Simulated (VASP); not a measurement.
TaN, 4 atoms in the cell. The structure is hexagonal, space group P6_3mc (No. 186). The conventional cell has a = 3.050 Å, b = 3.050 Å, c = 4.940 Å, α = 90.00°, β = 90.00°, γ = 120.00°. Ta (site symmetry 3m) has 4 N at 1.85 to 1.90 Å within 2.5 Å. N (site symmetry 3m) has 4 Ta at 1.85 to 1.90 Å within 2.5 Å. 

- Program: VASP 6.6.1
- Task: single point
- Functional: PBEsol
- Potentials or basis: VASP PAW PBE potentials, release 64 (Ta_pv, N)
- Cutoff: 600 eV
- k mesh: 7 × 7 × 4
- Occupations: gaussian, width 0.05 eV
- Spin: non-collinear spin, twin_end start, moments held on the sites
- Starting moments: [[0.0, 0.0, 2.0], [-0.0, -0.0, -1.0], [0.0, 0.0, 0.24], [-0.0, -0.0, -0.38]] μB
- Hubbard terms: Ta d U = 6.0 eV
- Dipole correction: no
- Constraint on the moments (I_CONSTRAINED_M): 2
- Penalty LAMBDA: 10
- Further INCAR settings: ALGO = Normal; EDIFF = 1e-06; NBANDS = 46; ISYM = -1; AMIX = 0.2; BMIX = 0.0001

Potentials or basis: VASP PAW PBE potentials, release 64 (Ta_pv, N).

Launch:

```console
$ cat potpaw_PBE.64/Ta_pv/POTCAR potpaw_PBE.64/N/POTCAR > POTCAR
$ mpirun -np 4 vasp_ncl > vasp.out
```

Hardware: 4 MPI ranks on Intel(R) Xeon(R) Platinum 8259CL CPU @ 2.50GHz (Skylake/Cascade Lake), on a shared host.

Question: How long does it take, and how much memory?

Answer: Run time: 15 min on 4 MPI ranks on Intel(R) Xeon(R) Platinum 8259CL CPU @ 2.50GHz (Skylake/Cascade Lake), on a shared host, peak memory 0.72 GiB a rank. Counts: scf iterations 59, k points 196.
